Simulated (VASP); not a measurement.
# Cu (P6_3/mmc) in VASP: relaxation of cell and atoms with PBE

Aim: the relaxation of cell and atoms of Cu with PBE.

Everything below comes from runs of VASP 6.6.1. Logs are shortened: lines on timing, memory, paths and dates and some standing lists are left out, and cuts for length are marked.

## Step 1: The cell of the first run

The structure is hexagonal, space group P6_3/mmc (No. 194). Conventional cell: a = 2.568 Å, b = 2.568 Å, c = 4.193 Å, α = 90.00°, β = 90.00°, γ = 120.00°. Within 3.4 Å of Cu (site symmetry -6m2) lie 12 Cu at 2.57 Å.

This isn't the form of Cu at room conditions, which is fcc.

## Step 2: Relaxation of cell and atoms, PBE

INCAR

```
ALGO = Fast
EDIFF = 1E-6
EDIFFG = -0.015
ENCUT = 600
GGA = PE
IBRION = 2
ISIF = 3
ISMEAR = 0
LASPH = T
LCHARG = F
LREAL = F
LWAVE = F
NELM = 100
NSW = 80
PREC = Accurate
SIGMA = 0.1
```

KPOINTS

```
k-points
0
Gamma
  8 12 12
```

POSCAR

```
Cu
1.0
    0.0000000000      0.0000000000      4.1933381051
    0.0000000000      4.4474327288      0.0000000000
   -3.8515897247     -2.2237163644      0.0000000000
Cu
6
Direct
    0.2500000000      0.6666666667      0.6666666667
    0.2500000000      0.3333333333      1.0000000000
    0.2500000000      1.0000000000      0.3333333333
    0.7500000000      0.3333333333      0.3333333333
    0.7500000000      1.0000000000      0.6666666667
    0.7500000000      0.6666666667      1.0000000000
```

Potentials or basis: VASP PAW PBE potentials, release 64 (Cu).

Command:

```
cat potpaw_PBE.64/Cu/POTCAR > POTCAR
mpirun -np 1 vasp_std > vasp.out
```

OUTCAR:

```text
EDIFF = 1E-6
   EDIFFG = -0.015
   ENCUT = 600
   GGA = PE
   IBRION = 2
   ISIF = 3
   ISMEAR = 0
   LASPH = T
   LREAL = F
   NELM = 100
   NSW = 80
   PREC = Accurate

 ion  position               nearest neighbor table
   1  0.250  0.667  0.667-   3 2.57   2 2.57   2 2.57   3 2.57   2 2.57   3 2.57   6 2.57   6 2.57
                             5 2.57   5 2.57   4 2.57   4 2.57
   2  0.250  0.333  0.000-   3 2.57   1 2.57   3 2.57   1 2.57   1 2.57   3 2.57   4 2.57   5 2.57
                             4 2.57   5 2.57   6 2.57   6 2.57
   3  0.250  0.000  0.333-   1 2.57   2 2.57   2 2.57   1 2.57   1 2.57   2 2.57   6 2.57   6 2.57
                             4 2.57   4 2.57   5 2.57   5 2.57
   4  0.750  0.333  0.333-   5 2.57   6 2.57   6 2.57   6 2.57   5 2.57   5 2.57   2 2.57   2 2.57
                             3 2.57   3 2.57   1 2.57   1 2.57
   5  0.750  0.000  0.667-   4 2.57   6 2.57   6 2.57   6 2.57   4 2.57   4 2.57   2 2.57   2 2.57
                             1 2.57   1 2.57   3 2.57   3 2.57
   6  0.750  0.667  0.000-   4 2.57   5 2.57   5 2.57   4 2.57   4 2.57   5 2.57   1 2.57   3 2.57
                             1 2.57   3 2.57   2 2.57   2 2.57
[... 5 lines left out ...]
  Lattice vectors:

 A1 = (   0.0000000000,   4.4474327288,   0.0000000000)
 A2 = (  -3.8515897247,  -2.2237163644,   0.0000000000)
 A3 = (   0.0000000000,   0.0000000000,   4.1933381051)

Analysis of symmetry for initial positions (statically):
=====================================================================
 Subroutine PRICEL returns following result:

  LATTYP: Found a hexagonal cell.
 ALAT       =     2.5677264829
 C/A-ratio  =     1.6330937633

  Lattice vectors:

 A1 = (   1.2838632418,  -2.2237163640,   0.0000000000)
 A2 = (   1.2838632414,   2.2237163642,   0.0000000000)
 A3 = (   0.0000000000,   0.0000000000,   4.1933381051)

   3 primitive cells build up your supercell.

 Routine SETGRP: Setting up the symmetry group for a
 hexagonal supercell.

 Subroutine GETGRP returns: Found 24 space group operations
 (whereof 12 operations were pure point group operations)
 out of a pool of 24 trial point group operations.

The static configuration has the point symmetry D_3d.
 The point group associated with its full space group is D_6h.

Analysis of symmetry for dynamics (positions and initial velocities):
=====================================================================
 Subroutine PRICEL returns following result:

  LATTYP: Found a hexagonal cell.
 ALAT       =     2.5677264829
 C/A-ratio  =     1.6330937633

  Lattice vectors:

 A1 = (   1.2838632418,  -2.2237163640,   0.0000000000)
 A2 = (   1.2838632414,   2.2237163642,   0.0000000000)
 A3 = (   0.0000000000,   0.0000000000,   4.1933381051)

   3 primitive cells build up your supercell.

 Routine SETGRP: Setting up the symmetry group for a
 hexagonal supercell.

 Subroutine GETGRP returns: Found 24 space group operations
 (whereof 12 operations were pure point group operations)
 out of a pool of 24 trial point group operations.

The dynamic configuration has the point symmetry D_3d.
 The point group associated with its full space group is D_6h.

 Subroutine INISYM returns: Found 24 space group operations
 (whereof 12 operations are pure point group operations),
 and found     3 'primitive' translations

----------------------------------------------------------------------------------------

                                     Primitive cell

  volume of cell :      23.9435

  direct lattice vectors                    reciprocal lattice vectors
     1.283863242 -2.223716364  0.000000000     0.389449580 -0.224848820  0.000000000
     1.283863241  2.223716364  0.000000000     0.389449580  0.224848820  0.000000000
     0.000000000  0.000000000  4.193338105     0.000000000  0.000000000  0.238473497

  length of vectors
     2.567726483  2.567726483  4.193338105     0.449697640  0.449697640  0.238473497

  position of ions in fractional coordinates (direct lattice)
     0.666666667  0.333333333  0.250000000
     0.333333333  0.666666667  0.750000000

  ion indices of the primitive-cell ions
   primitive index   ion index
                 1           1
                 2           6

----------------------------------------------------------------------------------------

 KPOINTS: k-points

Automatic generation of k-mesh.
 Grid dimensions read from file:
 generate k-points for:    8   12   12

 Generating k-lattice:

  Cartesian coordinates                     Fractional coordinates (reciprocal lattice)
     0.000000000  0.000000000  0.029809187     0.125000000  0.000000000  0.000000000
    -0.010818044  0.018737402  0.000000000     0.000000000  0.083333333  0.000000000
    -0.021636088  0.000000000  0.000000000     0.000000000  0.000000000  0.083333333

  Length of vectors
     0.029809187  0.021636088  0.021636088

  Shift w.r.t. Gamma in fractional coordinates (k-lattice)
     0.000000000  0.000000000  0.000000000

 Subroutine IBZKPT returns following result:
 ===========================================

 Found     95 irreducible k-points:

 Following reciprocal coordinates:
            Coordinates               Weight
  0.000000  0.000000  0.000000      1.000000
  0.125000  0.000000  0.000000      2.000000
  0.250000  0.000000  0.000000      2.000000
  0.375000  0.000000  0.000000      2.000000
  0.500000  0.000000  0.000000      1.000000
  0.000000  0.083333  0.000000      6.000000
[... 16 lines left out ...]
  0.250000  0.333333 -0.000000     12.000000
  0.375000  0.333333 -0.000000     12.000000
 [... further k-points ...]
   k-points           NKPTS =     95   k-points in BZ     NKDIM =     95   number of bands    NBANDS=     39
   number of dos      NEDOS =    301   number of ions     NIONS =      6
   total plane-waves  NPLWV =  46656
   dimension x,y,z NGX =    36 NGY =   36 NGZ =   36
   dimension x,y,z NGXF=    72 NGYF=   72 NGZF=   72
   ions per type =               6
   NGX,Y,Z   is equivalent  to a cutoff of  14.27, 13.46, 13.46 a.u.
   NGXF,Y,Z  is equivalent  to a cutoff of  28.54, 26.91, 26.91 a.u.
 SYSTEM =  unknown system
   PREC   = accura    normal or accurate (medium, high low for compatibility)
   ISTART =      0    job   : 0-new  1-cont  2-samecut
   ICHARG =      2    charge: 1-file 2-atom 10-const
   ISPIN  =      1    spin polarized calculation?
   LNONCOLLINEAR =      F non collinear calculations
   LSORBIT =      F    spin-orbit coupling
   LASPH  =      T    aspherical Exc in radial PAW
   ENCUT  =  600.0 eV  44.10 Ry    6.64 a.u.   8.38  8.88  8.88*2*pi/ulx,y,z
   NELM   =    100;   NELMIN=  2; NELMDL= -5     # of ELM steps
   EDIFF  = 0.1E-05   stopping-criterion for ELM
   LREAL  =      F    real-space projection
   EDIFFG = -.1E-01   stopping-criterion for IOM
   NSW    =     80    number of steps for IOM
   IBRION =      2    ionic relax: 0-MD 1-quasi-New 2-CG
   NFREE  =      1    steps in history (QN), initial steepest desc. (CG)
   ISIF   =      3    stress and relaxation
   ISYM   =      2    0-nonsym 1-usesym 2-fastsym
   POTIM  = 0.5000    time-step for ionic-motion
   TEBEG  =    0.0;   TEEND  =   0.0 temperature during run
   PSTRESS=    0.0 pullay stress
   NELECT =      66.0000    total number of electrons
   NUPDOWN=      -1.0000    fix difference up-down
   EMIN   =  10.00;   EMAX   =-10.00  energy-range for DOS
   EFERMI =   0.00;   METHOD = LEGACY
   ISMEAR =     0;   SIGMA  =   0.10  broadening in eV -4-tet -1-fermi 0-gaus
   EFERMI_NEDOS =   21; number of points for ismear=-14 and -15
   IALGO  =     68    algorithm
   IMIX   =      4    mixing-type and parameters
     AMIX     =   0.40;   BMIX     =  1.00
     AMIX_MAG =   1.60;   BMIX_MAG =  1.00
  volume/ion in A,a.u.               =      11.97        80.79
  Fermi-wavevector in a.u.,A,eV,Ry     =   1.591548  3.007589 34.463894  2.533025
  Thomas-Fermi vector in A             =   2.690071
   LORBIT       =      0    0 simple, 1 ext, 2 COOP (PROOUT), +10 PAW based schemes
   GGA     = PE    functional components
   LHFCALC =     F    Hartree Fock is set to
   AEXX    =    0.0000 exact exchange contribution
   IVDW    =     0    specifies the selected vdW correction
   LEPSILON=     F    determine dielectric tensor
   LRPA    =     F    only Hartree local field effects (RPA)
 conjugate gradient relaxation of ions
 non-spin polarized calculation
 RMM-DIIS sequential band-by-band and
 Gauss-broadening in eV      SIGMA  =   0.10
  energy-cutoff  :      600.00
  volume of cell :       71.83
 maximum number of plane-waves:      2423
 NGX is ok and might be reduce to    36
   NGX = 17   NGY = 17   NGZ = 17

--------------------------------------- Ionic step        1  -------------------------------------------

 number of electron      65.9999972 magnetization

 Free energy of the ion-electron system (eV)
  ---------------------------------------------------
  ext. energy  EPLUGINS =         0.00000000
  ---------------------------------------------------
  free energy    TOTEN  =       -22.32607739 eV

  energy without entropy =      -22.31950156  energy(sigma->0) =      -22.32278947

------------------------ aborting loop because EDIFF is reached ----------------------------------------

  FORCE on cell =-STRESS in cart. coord.  units (eV):
  Direction    XX          YY          ZZ          XY          YZ          ZX
  --------------------------------------------------------------------------------------
  -------------------------------------------------------------------------------------
  Total        0.0409033      0.0409033      0.5725108     -0.0000000      0.0000000      0.0000000
  in kB        0.9123451      0.9123451     12.7698260     -0.0000000      0.0000000      0.0000000
  external PRESSURE =       4.8648388 kB  Pullay stress =       0.0000000 kB
[... 145 lines left out ...]
  energy  without entropy=      -22.3211139446  energy(sigma->0) =      -22.32434492

--------------------------------------- Ionic step        5  -------------------------------------------

 number of electron      65.9999956 magnetization

 Free energy of the ion-electron system (eV)
  ---------------------------------------------------
  ext. energy  EPLUGINS =         0.00000000
  ---------------------------------------------------
  free energy    TOTEN  =       -22.32774592 eV

  energy without entropy =      -22.32126251  energy(sigma->0) =      -22.32450421

 E-fermi :   7.3555     XC(G=0): -12.6243

 val. band max:        7.3375911290   @ k =   0.1250   0.5000   0.0000
 cond. band min:       7.3828851747   @ k =   0.3750   0.5000   0.0000
 fundamental gap:      0.0452940457
 Fermi energy:         7.3554641449

 k-point     1 :       0.0000    0.0000    0.0000
  band No.  band energies     occupation
      1      -1.8480      2.00000
      2       2.3787      2.00000
      3       3.3055      2.00000
      4       3.3055      2.00000
      5       3.4225      2.00000
      6       3.4225      2.00000
[... 997 lines left out ...]
     38      12.5923      0.00000
     39      16.3178      0.00000

 [... further k-points ...]

------------------------ aborting loop because EDIFF is reached ----------------------------------------

  FORCE on cell =-STRESS in cart. coord.  units (eV):
  Direction    XX          YY          ZZ          XY          YZ          ZX
  --------------------------------------------------------------------------------------
  -------------------------------------------------------------------------------------
  Total       -0.0073160     -0.0073160      0.0712748      0.0000000      0.0000000      0.0000000
  in kB       -0.1625530     -0.1625530      1.5836429      0.0000000      0.0000000      0.0000000
  external PRESSURE =       0.4195123 kB  Pullay stress =       0.0000000 kB
[... 21 lines left out ...]
  FREE ENERGIE OF THE ION-ELECTRON SYSTEM (eV)
  ---------------------------------------------------
  free  energy   TOTEN  =       -22.3277459206 eV

  energy  without entropy=      -22.3212625061  energy(sigma->0) =      -22.32450421

 reached required accuracy - stopping structural energy minimisation
```

Wall time 10 min (1 thread of AMD EPYC 9R45 (Zen 5), shared host); peak memory 0.34 GiB.

What came out:

| Quantity | Value |
| --- | --- |
| Free energy | -22.3277 eV |
| Relaxed volume | 12.02 Å³/atom |
| Relaxed cell | a = 4.214 Å, b = 4.445 Å, c = 4.445 Å, α = 120.00°, β = 90.00°, γ = 90.00° |
| Space group after relaxing (to 0.1 Å) | P6_3/mmc (No. 194) |
| Energy gained by relaxing | 0.3 meV/atom |
| Ionic steps | 5 |
| Pressure after relaxing | 0.0 GPa |
| Band gap on the k mesh | zero (bands 33 and 34 overlap by 5.29 eV) |

Stress tensor (GPa, compression positive):
```
-0.02  0.00  0.00
 0.00 -0.02  0.00
 0.00  0.00  0.16
```

The path:
```tsv
step	energy change (eV)	largest force (eV/Å)	pressure (GPa)	volume (Å³)
1	0.0000	0.0000	0.49	71.83
2	-0.0015	0.0000	-0.32	72.21
3	-0.0015	0.0000	-0.16	72.19
4	-0.0015	0.0000	-0.10	72.20
5	-0.0017	0.0000	0.04	72.11
```

Final structure:
```cif
data_structure
_symmetry_space_group_name_H-M 'P 1'
_symmetry_Int_Tables_number 1
_cell_length_a 4.2144
_cell_length_b 4.4449
_cell_length_c 4.4449
_cell_angle_alpha 120.000
_cell_angle_beta 90.000
_cell_angle_gamma 90.000
_cell_volume 72.11
loop_
_atom_site_label
_atom_site_type_symbol
_atom_site_fract_x
_atom_site_fract_y
_atom_site_fract_z
_atom_site_occupancy
Cu1 Cu 0.25000 0.66667 0.66667 1
Cu2 Cu 0.25000 0.33333 0.00000 1
Cu3 Cu 0.25000 0.00000 0.33333 1
Cu4 Cu 0.75000 0.33333 0.33333 1
Cu5 Cu 0.75000 0.00000 0.66667 1
Cu6 Cu 0.75000 0.66667 0.00000 1
```

The gap in the log of VASP goes by the Fermi energy; the results here count the filled bands.